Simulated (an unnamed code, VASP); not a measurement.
Al6Fe in VASP and in the unnamed code

INCAR

```
ALGO = Normal
EDIFF = 1E-7
EDIFFG = -0.01
ENCUT = 600
GGA = PE
IBRION = 2
ISIF = 3
ISMEAR = 0
ISPIN = 2
LASPH = True
LCHARG = False
LMAXMIX = 4
LORBIT = 11
LREAL = False
LWAVE = False
MAGMOM = 0 0 0 0 0 0 2.27
NELM = 150
NSW = 100
PREC = Accurate
SIGMA = 0.1
```

KPOINTS

```
k-points
0
Gamma
  8 8 8
```

The input POSCAR:

```
Al6Fe
1.0
    0.0000000000      3.8684644520      3.8684644520
    3.8684644520      0.0000000000      3.8684644520
    3.8684644520      3.8684644520      0.0000000000
Al Fe
6 1
Direct
    0.5000000000      0.5000000000      0.0000000000
    0.5000000000      0.0000000000      0.5000000000
    0.0000000000      0.0000000000      0.5000000000
    0.0000000000      0.5000000000      0.0000000000
    0.0000000000      0.5000000000      0.5000000000
    0.5000000000      0.0000000000      0.0000000000
    0.0000000000      0.0000000000      0.0000000000
```

Input for the unnamed code:

```yaml
crystal:
  lattice:
    - [0.0, 3.868464452, 3.868464452]
    - [3.868464452, 0.0, 3.868464452]
    - [3.868464452, 3.868464452, 0.0]
  atoms:
    - { symbol: Al, position: [0.5, 0.5, 0.0] }
    - { symbol: Al, position: [0.5, 0.0, 0.5] }
    - { symbol: Al, position: [0.0, 0.0, 0.5] }
    - { symbol: Al, position: [0.0, 0.5, 0.0] }
    - { symbol: Al, position: [0.0, 0.5, 0.5] }
    - { symbol: Al, position: [0.5, 0.0, 0.0] }
    - { symbol: Fe, position: [0.0, 0.0, 0.0], spin: 2.27 }
basis:
  ecutwfc: 420
kpoints:
  mp_grid: { grid: [8, 8, 8] }
hamiltonian:
  xc: pbe
scf:
  occupations: { method: gaussian, width: 0.1 }
output:
  forces: true
  stress: true
  eigenvalues: true
  populations: true
magnetization:
  spin_polarized: true
relax:
  adjacent_minimum: "off"
  f_tol: 0.01
  max_steps: 80
  cell: { stress_tol: 0.05 }
```

Alike in both runs: task relaxation of cell and atoms; functional PBE; k mesh 8 × 8 × 8; occupations gaussian, width 0.1 eV; collinear spin.

|  | VASP | unnamed code |
| --- | --- | --- |
| version | VASP 6.6.1 | unnamed code |
| potentials or method | VASP PAW PBE potentials, release 64 (Al, Fe) | scalar-relativistic, plane waves, PAW |
| plane-wave cutoff (eV) | 600 | 420 |
| valence electrons in the cell | 26 | 34 |

VASP gave:

```
gap on the k mesh at the Fermi level, each at its own relaxed structure (eV)  : none
net moment per atom (μB)                                                      : 0.37
size of the moment on the site where the two differ most (μB)                 : 2.13
relaxed volume (Å³/atom)                                                      : 16.59
relaxed length of the cell vector where the two differ most in proportion (Å) : 5.477
```

What did the unnamed code give for the same quantities?

gap on the k mesh at the Fermi level, each at its own relaxed structure (eV): none; net moment per atom (μB): 0.37; size of the moment on the site where the two differ most (μB): 2.16; relaxed volume (Å³/atom): 16.59; relaxed length of the cell vector where the two differ most in proportion (Å): 5.476.

Site moments also hang on the region over which each program counts them. A gap of «none» marks a metal or a gap that the smearing closes. VASP's potentials hold 26 valence electrons a cell and the unnamed code's 34, so a difference there can come from the potentials and not from the codes.

Run times:

- unnamed code: 34 s of wall time on 1 thread of an Arm Neoverse V2, started by `dft run input.yaml --threads 1 --pin off --max-ram 2048MiB --backend cpu --events-out ev --progress --plain --runs-dir out`.

Each time is that of a single run on a host shared with other jobs, which can slow it. The unnamed code's time covers its whole relaxation, of 3 steps. The unnamed code was a development build. These times show the scale of the cost.
